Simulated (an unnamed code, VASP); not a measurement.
# Two plane-wave programs on SnMo2

File INCAR:

```
SYSTEM = SnMo2
PREC     = Accurate       ! precision mode
ENCUT    = 520            ! plane-wave cutoff, eV
EDIFF    = 1E-6           ! SCF threshold, eV
ISMEAR   = 0              ! smearing method
SIGMA    = 0.1            ! smearing width, eV
LREAL    = .FALSE.        ! projectors in reciprocal space
LASPH    = .TRUE.         ! aspherical terms in the spheres
NELM     = 80             ! most SCF steps
ALGO     = Fast           ! electronic algorithm
ISIF     = 2              ! what is computed and relaxed
LWAVE    = .FALSE.        ! write WAVECAR
LCHARG   = .TRUE.         ! write CHGCAR
GGA      = PE             ! functional
LELF     = .TRUE.         ! ELF
LVHAR    = .TRUE.       
NBANDS   = 51             ! bands
```

File KPOINTS:

```
regular mesh
0
G
  4 4 6
  0 0 0
```

The input POSCAR:

```
SnMo2
1.0
    5.5128823282      0.0000000000      0.0000000000
    0.0000000000      5.6807425273      0.0000000000
    0.0000000000      0.0000000000      3.7105938748
Sn Mo
2 4
Direct
    0.5000000000      0.5000000000      0.5000000000
    0.0000000000      0.0000000000      0.0000000000
    0.2250000000      0.8250000000      0.5000000000
    0.7250000000      0.6750000000      0.0000000000
    0.7750000000      0.1750000000      0.5000000000
    0.2750000000      0.3250000000      0.0000000000
```

Input for the unnamed code:

```yaml
crystal:
  lattice:
    - [5.5128823282, 0.0, 0.0]
    - [0.0, 5.6807425273, 0.0]
    - [0.0, 0.0, 3.7105938748]
  atoms:
    - { symbol: Sn, position: [0.5, 0.5, 0.5] }
    - { symbol: Sn, position: [0.0, 0.0, 0.0] }
    - { symbol: Mo, position: [0.225, 0.825, 0.5] }
    - { symbol: Mo, position: [0.725, 0.675, 0.0] }
    - { symbol: Mo, position: [0.775, 0.175, 0.5] }
    - { symbol: Mo, position: [0.275, 0.325, 0.0] }
basis:
  ecutwfc: 420
kpoints:
  mp_grid: { grid: [4, 4, 6] }
hamiltonian:
  xc: pbe
scf:
  occupations: { method: gaussian, width: 0.1 }
  lower_state_search: "off"
output:
  forces: true
  stress: true
  eigenvalues: true
```

Alike in both runs: task single point; functional PBE; k mesh 4 × 4 × 6; occupations gaussian, width 0.1 eV; no spin polarisation.

|  | VASP | unnamed code |
| --- | --- | --- |
| version | VASP 6.6.1 | unnamed code |
| potentials or method | VASP PAW PBE potentials, release 64 (Sn_d, Mo_sv) | scalar-relativistic, plane waves, PAW |
| plane-wave cutoff (eV) | 520 | 420 |
| valence electrons in the cell | 84 | 84 |

```tsv
	VASP	unnamed code	unnamed code less VASP
gap on the k mesh at the Fermi level (eV)	none	none	-
rms of the force components (eV/Å)	0.667	0.663	-0.0034
```

Atom by atom the forces differ by 0.004 eV/Å (rms over components). A gap of «none» marks a metal or a gap that the smearing closes.

Time and hardware:

|  | unnamed code | VASP |
| --- | --- | --- |
| wall time | 14 s | not given |
| run on | 1 thread | 1 core |
| processor | Arm Neoverse V1 | Intel Xeon 8259CL |
| launch command | `dft run input.yaml --threads 1 --pin off --max-ram 2560MiB --backend cpu --events-out ev --progress --plain --runs-dir out` | `mpirun -np 1 vasp_std > vasp.out` |

Each time is that of a single run on a shared host, so it is rough. A run may also have computed things that aren't shown. The unnamed code was a development build. These times show the scale of the cost.
